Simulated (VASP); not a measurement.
# PbS (Cmc2_1) in VASP: single point with PBE

Aim: the single point of PbS with PBE.

All numbers are computed with VASP 6.6.1; they aren't measurements. Logs are shortened: lines on timing, memory, paths and dates and some standing lists are left out, and cuts for length are marked.

### Step 1. The cell of the first run

Symmetry: Cmc2_1, No. 36, orthorhombic system. The conventional cell has a = 4.114 Å, b = 7.132 Å, c = 7.560 Å, α = 90.00°, β = 90.00°, γ = 90.00°. Within 3.8 Å of Pb (site symmetry m) lie 6 S at 2.84 to 3.26 Å and 2 Pb at 3.78 Å. S (site symmetry m) has 6 Pb at 2.84 to 3.26 Å within 3.7 Å.

### Step 2. Single point, PBE

Contents of INCAR:

```
SYSTEM = PbS
ALGO = Normal ; EDIFF = 1E-6
ENCUT = 500 ; GGA = PE
GGA_COMPAT = .False. ; ISIF = 2
ISMEAR = 0 ; ISYM = -1
LASPH = .True. ; LCHARG = .False.
LREAL = Auto ; LWAVE = .False.
NBANDS = 94 ; NELM = 120
PREC = Accurate ; SIGMA = 0.1
```

Contents of KPOINTS:

```
explicit points
4
Reciprocal
  0.25000000   0.25000000   0.25000000 2
  0.25000000   0.25000000   0.75000000 2
  0.25000000   0.75000000   0.25000000 2
  0.25000000   0.75000000   0.75000000 2
```

Contents of POSCAR:

```
PbS
1.0
    8.2277673600      0.0000000000      0.0000000000
    4.1138836800     -7.1316585300      0.0000000000
    4.1138836800      0.0000000000     -7.5599447400
Pb S
8 8
Direct
    0.7428500750      0.5010316600      0.5132681900
    0.7428500750      0.0010316600      0.5132681900
    0.2428500750      0.5010316600      0.5132681900
    0.2428500750      0.0010316600      0.5132681900
    0.4938817350      0.4989683400      0.0132681900
    0.4938817350      0.9989683400      0.0132681900
    0.9938817350      0.4989683400      0.0132681900
    0.9938817350      0.9989683400      0.0132681900
    0.5126613550      0.1671454800      0.3075318100
    0.5126613550      0.6671454800      0.3075318100
    0.0126613550      0.1671454800      0.3075318100
    0.0126613550      0.6671454800      0.3075318100
    0.4298068350      0.8328545200      0.8075318100
    0.4298068350      0.3328545200      0.8075318100
    0.9298068350      0.8328545200      0.8075318100
    0.9298068350      0.3328545200      0.8075318100
```

Potentials or basis: VASP PAW PBE potentials, release 64 (Pb_d, S).

On the command line:

```
> cat potpaw_PBE.64/Pb_d/POTCAR potpaw_PBE.64/S/POTCAR > POTCAR
> mpirun -np 1 vasp_std > vasp.out
```

OUTCAR:

```text
SYSTEM = PbS
   EDIFF = 1E-6
   ENCUT = 500
   GGA = PE
   ISIF = 2
   ISMEAR = 0
   ISYM = -1
   LASPH = .True.
   LREAL = Auto
   NELM = 120
   PREC = Accurate

 ion  position               nearest neighbor table
   1  0.743  0.501  0.513-  12 2.84  10 2.84  11 2.84  13 3.25  14 3.26  16 3.26   5 3.78   7 3.78
                             3 4.11   3 4.11   2 4.12   4 4.12   2 4.12   4 4.12
   2  0.743  0.001  0.513-  11 2.84   9 2.84  12 2.84  14 3.25  13 3.26  15 3.26   6 3.78   8 3.78
                             4 4.11   4 4.11   1 4.12   3 4.12   3 4.12   1 4.12
   3  0.243  0.501  0.513-  10 2.84  12 2.84   9 2.84  15 3.25  14 3.26  16 3.26   7 3.78   5 3.78
                             1 4.11   1 4.11   2 4.12   4 4.12   4 4.12   2 4.12
   4  0.243  0.001  0.513-   9 2.84  11 2.84  10 2.84  16 3.25  15 3.26  13 3.26   8 3.78   6 3.78
                             2 4.11   2 4.11   1 4.12   3 4.12   1 4.12   3 4.12
   5  0.494  0.499  0.013-  16 2.84  14 2.84  13 2.84   9 3.25  12 3.26  10 3.26   3 3.78   1 3.78
                             7 4.11   7 4.11   6 4.12   8 4.12   6 4.12   8 4.12
   6  0.494  0.999  0.013-  15 2.84  13 2.84  14 2.84  10 3.25  11 3.26   9 3.26   4 3.78   2 3.78
                             8 4.11   8 4.11   5 4.12   7 4.12   7 4.12   5 4.12
   7  0.994  0.499  0.013-  14 2.84  16 2.84  15 2.84  11 3.25  12 3.26  10 3.26   1 3.78   3 3.78
                             5 4.11   5 4.11   6 4.12   8 4.12   8 4.12   6 4.12
   8  0.994  0.999  0.013-  13 2.84  15 2.84  16 2.84  12 3.25   9 3.26  11 3.26   2 3.78   4 3.78
                             6 4.11   6 4.11   5 4.12   7 4.12   5 4.12   7 4.12
   9  0.513  0.167  0.308-   4 2.84   2 2.84   3 2.84   5 3.25   6 3.26   8 3.26
  10  0.513  0.667  0.308-   3 2.84   1 2.84   4 2.84   6 3.25   5 3.26   7 3.26
  11  0.013  0.167  0.308-   2 2.84   4 2.84   1 2.84   7 3.25   6 3.26   8 3.26
  12  0.013  0.667  0.308-   1 2.84   3 2.84   2 2.84   8 3.25   7 3.26   5 3.26
  13  0.430  0.833  0.808-   8 2.84   6 2.84   5 2.84   1 3.25   4 3.26   2 3.26
  14  0.430  0.333  0.808-   7 2.84   5 2.84   6 2.84   2 3.25   3 3.26   1 3.26
  15  0.930  0.833  0.808-   6 2.84   8 2.84   7 2.84   3 3.25   4 3.26   2 3.26
  16  0.930  0.333  0.808-   5 2.84   7 2.84   8 2.84   4 3.25   1 3.26   3 3.26

IMPORTANT INFORMATION: All symmetrisations will be switched off!
NOSYMM: (Re-)initialisation of all symmetry stuff for point group C_1.

----------------------------------------------------------------------------------------

                                     Primitive cell

  volume of cell :     443.5996

  direct lattice vectors                    reciprocal lattice vectors
     8.227767360  0.000000000  0.000000000     0.121539654  0.070109919  0.066138050
     4.113883680 -7.131658530  0.000000000     0.000000000 -0.140219837  0.000000000
     4.113883680  0.000000000 -7.559944740     0.000000000  0.000000000 -0.132276099

  length of vectors
     8.227767360  8.233139882  8.606788217     0.155117793  0.140219837  0.132276099

  position of ions in fractional coordinates (direct lattice)
     0.742850075  0.501031660  0.513268190
     0.742850075  0.001031660  0.513268190
     0.242850075  0.501031660  0.513268190
     0.242850075  0.001031660  0.513268190
     0.493881735  0.498968340  0.013268190
     0.493881735  0.998968340  0.013268190
[... 8 lines left out ...]
     0.929806835  0.832854520  0.807531810
     0.929806835  0.332854520  0.807531810

  ion indices of the primitive-cell ions
   primitive index   ion index
                 1           1
                 2           2
                 3           3
                 4           4
                 5           5
                 6           6
[... 8 lines left out ...]
                15          15
                16          16

----------------------------------------------------------------------------------------

 KPOINTS: explicit points

Read explicit list of k-points.

 Found      4 k-points:

 Following reciprocal coordinates:
            Coordinates               Weight
  0.250000  0.250000  0.250000      0.250000
  0.250000  0.250000  0.750000      0.250000
  0.250000  0.750000  0.250000      0.250000
  0.250000  0.750000  0.750000      0.250000
   k-points           NKPTS =      4   k-points in BZ     NKDIM =      4   number of bands    NBANDS=     94
   number of dos      NEDOS =    301   number of ions     NIONS =     16
   total plane-waves  NPLWV = 230400
   dimension x,y,z NGX =    60 NGY =   60 NGZ =   64
   dimension x,y,z NGXF=   120 NGYF=  120 NGZF=  128
   ions per type =               8   8
   NGX,Y,Z   is equivalent  to a cutoff of  12.12, 12.12, 12.36 a.u.
   NGXF,Y,Z  is equivalent  to a cutoff of  24.25, 24.23, 24.72 a.u.
 SYSTEM =  PbS
   PREC   = accura    normal or accurate (medium, high low for compatibility)
   ISTART =      0    job   : 0-new  1-cont  2-samecut
   ICHARG =      2    charge: 1-file 2-atom 10-const
   ISPIN  =      1    spin polarized calculation?
   LNONCOLLINEAR =      F non collinear calculations
   LSORBIT =      F    spin-orbit coupling
   LASPH  =      T    aspherical Exc in radial PAW
   ENCUT  =  500.0 eV  36.75 Ry    6.06 a.u.  15.00 15.01 15.69*2*pi/ulx,y,z
   NELM   =    120;   NELMIN=  2; NELMDL= -5     # of ELM steps
   EDIFF  = 0.1E-05   stopping-criterion for ELM
   LREAL  =      T    real-space projection
   EDIFFG = 0.1E-04   stopping-criterion for IOM
   NSW    =      0    number of steps for IOM
   IBRION =     -1    ionic relax: 0-MD 1-quasi-New 2-CG
   NFREE  =      0    steps in history (QN), initial steepest desc. (CG)
   ISIF   =      2    stress and relaxation
   ISYM   =     -1    0-nonsym 1-usesym 2-fastsym
   POTIM  = 0.5000    time-step for ionic-motion
   TEBEG  =    0.0;   TEEND  =   0.0 temperature during run
   PSTRESS=    0.0 pullay stress
   NELECT =     160.0000    total number of electrons
   NUPDOWN=      -1.0000    fix difference up-down
   EMIN   =  10.00;   EMAX   =-10.00  energy-range for DOS
   EFERMI =   0.00;   METHOD = LEGACY
   ISMEAR =     0;   SIGMA  =   0.10  broadening in eV -4-tet -1-fermi 0-gaus
   EFERMI_NEDOS =   21; number of points for ismear=-14 and -15
   IALGO  =     38    algorithm
   IMIX   =      4    mixing-type and parameters
     AMIX     =   0.40;   BMIX     =  1.00
     AMIX_MAG =   1.60;   BMIX_MAG =  1.00
  volume/ion in A,a.u.               =      27.72       187.10
  Fermi-wavevector in a.u.,A,eV,Ry     =   1.165336  2.202165 18.476815  1.358008
  Thomas-Fermi vector in A             =   2.301863
   LORBIT       =      0    0 simple, 1 ext, 2 COOP (PROOUT), +10 PAW based schemes
   GGA     = PE    functional components
   LHFCALC =     F    Hartree Fock is set to
   AEXX    =    0.0000 exact exchange contribution
   IVDW    =     0    specifies the selected vdW correction
   LEPSILON=     F    determine dielectric tensor
   LRPA    =     F    only Hartree local field effects (RPA)
 non-spin polarized calculation
 Gauss-broadening in eV      SIGMA  =   0.10
  energy-cutoff  :      500.00
  volume of cell :      443.60
 maximum number of plane-waves:     11279
 NGX is ok and might be reduce to    60

 number of electron     160.0000011 magnetization

 Free energy of the ion-electron system (eV)
  ---------------------------------------------------
  ext. energy  EPLUGINS =         0.00000000
  ---------------------------------------------------
  free energy    TOTEN  =       -69.24369469 eV

  energy without entropy =      -69.24369469  energy(sigma->0) =      -69.24369469

 E-fermi :   5.3178     XC(G=0):  -9.3560

 val. band max:        4.8458115286   @ k =   0.2500   0.7500   0.7500
 cond. band min:       5.9866131534   @ k =   0.2500   0.2500   0.7500
 fundamental gap:      1.1408016248
 Fermi energy:         5.3178093798

 k-point     1 :       0.2500    0.2500    0.2500
  band No.  band energies     occupation
      1     -11.7876      2.00000
      2     -11.7655      2.00000
      3     -11.7636      2.00000
      4     -11.7376      2.00000
      5     -11.7375      2.00000
      6     -11.7354      2.00000
[... 84 lines left out ...]
     91       8.4698      0.00000
     92       8.5034      0.00000

 k-point     2 :       0.2500    0.2500    0.7500
  band No.  band energies     occupation
      1     -11.7876      2.00000
      2     -11.7854      2.00000
      3     -11.7656      2.00000
      4     -11.7374      2.00000
      5     -11.7228      2.00000
      6     -11.7212      2.00000
[... 84 lines left out ...]
     91       8.2629      0.00000
     92       8.4694      0.00000

 k-point     3 :       0.2500    0.7500    0.2500
  band No.  band energies     occupation
      1     -11.7659      2.00000
      2     -11.7541      2.00000
      3     -11.7474      2.00000
      4     -11.7373      2.00000
      5     -11.7338      2.00000
      6     -11.7315      2.00000
[... 84 lines left out ...]
     91       8.4040      0.00000
     92       8.5421      0.00000

 k-point     4 :       0.2500    0.7500    0.7500
  band No.  band energies     occupation
      1     -11.7707      2.00000
      2     -11.7658      2.00000
      3     -11.7472      2.00000
      4     -11.7374      2.00000
      5     -11.7249      2.00000
      6     -11.7226      2.00000
[... 84 lines left out ...]
     91       8.4015      0.00000
     92       8.4911      0.00000
 [bands above 92 left out]

------------------------ aborting loop because EDIFF is reached ----------------------------------------

  FORCE on cell =-STRESS in cart. coord.  units (eV):
  Direction    XX          YY          ZZ          XY          YZ          ZX
  --------------------------------------------------------------------------------------
  -------------------------------------------------------------------------------------
  Total        2.5059353      2.7336902      2.6893646      0.2931268     -0.2398753     -0.0674715
  in kB        9.0508480      9.8734450      9.7133515      1.0587051     -0.8663730     -0.2436911
  external PRESSURE =       9.5458815 kB  Pullay stress =       0.0000000 kB

 VOLUME and BASIS-vectors are now :
 -----------------------------------------------------------------------------
  energy-cutoff  :      500.00
  volume of cell :      443.60
      direct lattice vectors                 reciprocal lattice vectors
     8.227767360  0.000000000  0.000000000     0.121539654  0.070109919  0.066138050
     4.113883680 -7.131658530  0.000000000     0.000000000 -0.140219837  0.000000000
     4.113883680  0.000000000 -7.559944740     0.000000000  0.000000000 -0.132276099

 POSITION                                       TOTAL-FORCE (eV/Angst)
 -----------------------------------------------------------------------------------
     10.28471     -3.57319     -3.88028        -0.006482      0.006177     -0.068163
      8.22777     -0.00736     -3.88028        -0.006533      0.006168     -0.068142
      6.17083     -3.57319     -3.88028        -0.006520      0.006162     -0.068144
      4.11388     -0.00736     -3.88028        -0.006482      0.006148     -0.068167
      6.17083     -3.55847     -0.10031         0.005889     -0.013896     -0.067628
      8.22777     -7.12430     -0.10031         0.005869     -0.013915     -0.067639
[... 8 lines left out ...]
     14.39859     -5.93963     -6.10490        -0.023918      0.019946      0.066074
     12.34165     -2.37380     -6.10490        -0.023896      0.019926      0.066068
 -----------------------------------------------------------------------------------
    total drift:                                0.078524     -0.000070     -0.017928

  FREE ENERGIE OF THE ION-ELECTRON SYSTEM (eV)
  ---------------------------------------------------
  free  energy   TOTEN  =       -69.2436946948 eV

  energy  without entropy=      -69.2436946948  energy(sigma->0) =      -69.24369469
```

Run time: 9.6 min. Hardware: 1 thread of Intel Xeon 8259CL, shared host; peak memory 0.53 GiB.

What came out:

```yaml
Free_energy: -69.2437 eV
Pressure: 1.0 GPa
Largest_force: 0.075 eV/Å
Band_gap_on_the_k_mesh: 1.14 eV
```

Forces on the atoms (eV/Å):
```
Pb  -0.006  0.006 -0.068
Pb  -0.007  0.006 -0.068
Pb  -0.007  0.006 -0.068
Pb  -0.006  0.006 -0.068
Pb   0.006 -0.014 -0.068
Pb   0.006 -0.014 -0.068
Pb   0.006 -0.014 -0.068
Pb   0.006 -0.014 -0.068
S    0.025 -0.012  0.070
S    0.025 -0.012  0.070
S    0.025 -0.012  0.070
S    0.025 -0.012  0.070
S   -0.024  0.020  0.066
S   -0.024  0.020  0.066
S   -0.024  0.020  0.066
S   -0.024  0.020  0.066
```

Caveat: spin-orbit coupling is left out, which moves the levels of the heavy elements; a shifted mesh leaves out Γ, where band edges can lie. A k mesh can miss the band edges.
